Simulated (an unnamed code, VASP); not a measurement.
**Ga3W2F: VASP beside the unnamed code**

```
Ga W F
1.0
     3.90933    0.00000    0.00000
     0.00000    3.90933    0.00000
     0.00000    0.00000    6.42242
Ga W F
3 2 1
Direct
  0.50000 0.00000 0.00000
  0.00000 0.50000 0.00000
  0.50000 0.50000 0.00000
  0.50000 0.50000 0.65870
  0.50000 0.50000 0.34130
  0.00000 0.00000 0.50000
```

Alike in both runs: task single point; functional PBE; k mesh 4 × 4 × 4; occupations gaussian, width 0.1 eV; collinear spin.

|  | VASP | unnamed code |
| --- | --- | --- |
| version | VASP 6.6.1 | unnamed code |
| potentials or method | VASP PAW PBE potentials, release 64 (Ga_d, W_sv, F) | scalar-relativistic, plane waves, PAW |
| plane-wave cutoff (eV) | 600 | 420 |
| valence electrons in the cell | 74 | 74 |

|  | VASP | unnamed code | unnamed code less VASP |
| --- | --- | --- | --- |
| gap on the k mesh at the Fermi level (eV) | none | none | - |
| rms of the force components (eV/Å) | 0.110 | 0.216 | +0.1055 |
| net moment per atom (μB) | 0.22 | 0.22 | +0.001 |
| size of the moment on the site where the two differ most (μB) | 0.48 | 0.26 | -0.215 |

Site moments also hang on the region over which each program counts them. Atom by atom the forces differ by 0.326 eV/Å (rms over components). A gap of «none» marks a metal or a gap that the smearing closes. One of these differences is far larger than is usual between the two programs; its cause wasn't traced. The unnamed code's warnings: no starting moments.

The k mesh is coarse, so the values compare programs but aren't converged. Spin-orbit coupling is off throughout.

Run times:

|  | VASP | unnamed code |
| --- | --- | --- |
| wall time | not given | 36 s |
| run on | 1 core | 1 thread |
| processor | virtual AMD Turin | Intel Xeon at 2.5 GHz (Skylake/Cascade Lake) |
| launch command | `mpirun -np 1 vasp_std > vasp.out` | `dft run input.yaml --threads 1 --pin off --max-ram 2560MiB --backend cpu --events-out ev --progress --plain --runs-dir out` |

Each time is that of a single run on a host shared with other jobs, which can slow it. A time includes anything else that the run computed. The unnamed code was a development build. These times show the scale of the cost.
